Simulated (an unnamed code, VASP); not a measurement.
**One calculation of LiPb, two programs**

```
Li Pb
1.0
     3.52200    0.00000    0.00000
     0.00000    3.52200    0.00000
     0.00000    0.00000    3.52200
Li Pb
1 1
Cartesian
  1.3912 1.3912 1.3912
  0.3698 0.3698 0.3698
```

Change from the starting cell: shortest bond scaled by 0.58, LAPW.

Alike in both runs: task single point; functional PBEsol; k mesh 9 × 9 × 9; occupations fermi-dirac, width 0.05 eV; no spin polarisation.

```csv
,VASP,unnamed code
version,VASP 6.6.1,unnamed code
potentials or method,"VASP PAW PBE potentials, release 64 (Li_sv, Pb_d), cutoff 520 eV","all-electron LAPW, scalar-relativistic"
```

```tsv
	VASP	unnamed code	unnamed code less VASP
rms of the force components (eV/Å)	6.489	6.307	-0.1820
```

VASP's potentials were made for PBE, not for PBEsol. Atom by atom the forces differ by 0.182 eV/Å (rms over components). The unnamed code ran all-electron here, and VASP with PAW potentials.

Spin-orbit coupling is off throughout. Noted on VASP's run: the cutoff is under 1.25 times that of the potentials, so the pressure is a little rough.

Time and hardware:

- unnamed code: 122 s of wall time on 1 thread of an Arm Neoverse V1, started by `dft run input.yaml --threads 1 --pin off --max-ram 2048MiB --backend cpu --events-out ev --progress --plain --runs-dir out`.

Each time is that of a single run on a host shared with other jobs, which can slow it. A run may also have computed things that aren't shown. The unnamed code was a development build.
